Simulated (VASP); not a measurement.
System: WSe2, a slab with vacuum.

```xyz
3
Lattice="3.3144 0.0000 0.0000 -1.6572 2.8704 0.0000 0.0000 0.0000 31.2378" Properties=species:S:1:pos:R:3 pbc="T T T"
W     0.0000    1.9136    9.0000
Se    1.6572    0.9568   10.6609
Se    1.6572    0.9568    7.3391
```

Base run:

```yaml
Program: VASP 6.6.1
Functional: r2SCAN
Potentials_or_basis: VASP PAW PBE potentials, release 64 (W_sv, Se)
Cutoff: 520 eV
k_mesh: 12 × 12 × 1
Occupations: gaussian, width 0.01 eV
Spin: no spin polarisation
```

Its results: band gap on the k mesh 1.64 eV; largest force 0.045 eV/Å.

Problem. The run is repeated on the same cell with these changes: functional from r2SCAN to PBE; further incar settings from ALGO = Normal; EDIFF = 1e-06; NBANDS = 20 to ALGO = Normal; EDIFF = 1e-07; NBANDS = 20. What comes out?

Solution. Band gap on the k mesh 1.53 eV; largest force 0.387 eV/Å.

Caveats: spin-orbit coupling is left out, which moves the levels of the heavy elements; the PAW data sets were made with another functional, which shifts forces and pressure a little (at least some runs).

A k mesh can miss the band edges.

Wall time of the runs with 3 atoms in the input: PBE single point, 3.5 min; r2SCAN single point, 11 min. They ran on one MPI rank of Intel Xeon Platinum 8259CL (Skylake/Cascade Lake). Launch command: `mpirun -np 1 vasp_std > vasp.out`. Each time covers all that its run computed. The hosts were shared with other jobs, which can slow a run.
